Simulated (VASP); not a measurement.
Write the native input for VASP 6.6.1 that does the following.

```yaml
Task: relaxation of cell and atoms
Functional: LDA
Potentials_or_basis: VASP PAW LDA potentials, release 64 (Ru_pv)
Cutoff: 600 eV
k_mesh: 18 × 18 × 10
Occupations: gaussian, width 0.1 eV
Spin: no spin polarisation
Dipole_correction: no
Further_INCAR_settings: ALGO = Fast; EDIFF = 1e-07; IBRION = 2; EDIFFG = -0.005; NSW = 70; ISIF = 3
```

The structure of Ru lies in POSCAR:

```
Ru
1.0
    2.7200250912      0.0000000000      0.0000000000
   -1.3600125456      2.3556108279      0.0000000000
    0.0000000000      0.0000000000      4.2967694965
Ru
2
Direct
    0.3333333333      0.6666666667      0.2500000000
    0.6666666667      0.3333333333      0.7500000000
```

The input as run:

INCAR

```
PREC = Accurate ; ENCUT = 600
EDIFF = 1E-7 ; ISMEAR = 0
SIGMA = 0.1 ; LREAL = False
LASPH = True ; NELM = 60
ALGO = Fast ; ISIF = 3
LWAVE = False ; LCHARG = False
IBRION = 2 ; NSW = 70
EDIFFG = -0.005
```

KPOINTS

```
Automatic mesh
0
Gamma
  18 18 10
```

Potentials or basis: VASP PAW LDA potentials, release 64 (Ru_pv).

Command:

```bash
$ cat potpaw_LDA.64/Ru_pv/POTCAR > POTCAR
$ mpirun -np 1 vasp_std > vasp.out
```

It gave:

- Relaxed volume: 13.12 Å³/atom
- Relaxed cell: a = 2.676 Å, b = 2.676 Å, c = 4.230 Å, α = 90.00°, β = 90.00°, γ = 120.00°
- Space group after relaxing (to 0.1 Å): P6_3/mmc (No. 194)
- Energy gained by relaxing: 33.2 meV/atom
- Ionic steps: 12
- Pressure after relaxing: 0.0 GPa
- Band gap on the k mesh: zero (bands 14 and 15 overlap by 3.31 eV)

Run time: 11 min on 1 thread of Intel(R) Xeon(R) Platinum 8259CL CPU @ 2.50GHz (Skylake/Cascade Lake), with other jobs on the host, peak memory 0.24 GiB.
